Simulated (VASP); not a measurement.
Set up this calculation in VASP 6.6.1, as the native input.

* Task: electric field gradients
* Functional: PBE
* Potentials or basis: VASP PAW PBE potentials, release 64 (Pd)
* Cutoff: 520 eV
* k mesh: 13 × 13 × 13
* Occupations: fermi-dirac, width 0.03 eV
* Spin: no spin polarisation
* Dipole correction: no
* Further INCAR settings: ALGO = Normal; EDIFF = 1e-08; NBANDS = 11

The structure of Pd lies in POSCAR:

```
Pd
1.0
    2.5776070080      0.0000000000      0.0000000000
    0.0000000000      2.5776070080      0.0000000000
    0.0000000000      0.0000000000      2.5776070080
Pd
1
Direct
    0.0000000000      0.0000000000      0.0000000000
```

This cell differs from its parent crystal: volume scaled by 0.96.

These files were run (other wordings do the same):

INCAR

```
SYSTEM = Pd
ALGO     = Normal         ! electronic algorithm
EDIFF    = 1E-8           ! SCF threshold, eV
ENCUT    = 520            ! plane-wave cutoff, eV
GGA      = PE             ! functional
ISIF     = 2              ! what is computed and relaxed
ISMEAR   = -1             ! smearing method
LASPH    = .True.         ! aspherical terms in the spheres
LCHARG   = .False.        ! write CHGCAR
LEFG     = .True.       
LREAL    = .False.        ! projectors in reciprocal space
LWAVE    = .False.        ! write WAVECAR
NBANDS   = 11             ! bands
NELM     = 100            ! most SCF steps
PREC     = Accurate       ! precision mode
SIGMA    = 0.03           ! smearing width, eV
```

KPOINTS

```
k-points
0
Gamma
  13 13 13
  0 0 0
```

Potentials or basis: VASP PAW PBE potentials, release 64 (Pd).

Command:

```bash
$ cat potpaw_PBE.64/Pd/POTCAR > POTCAR
$ mpirun -np 1 vasp_std > vasp.out
```

It gave:

```
Pressure               : 5.1 GPa
Band gap on the k mesh : zero (band 5 reaches 8.89 eV, above the bottom of band 6 at 7.11 eV)
```

Caveat: without QUAD_EFG the Cq values of the log hold for a quadrupole moment of 1 mb, not for the nuclei.

It took 19 s on 1 thread of Intel Xeon 8259CL (shared host), peak memory 0.13 GiB.
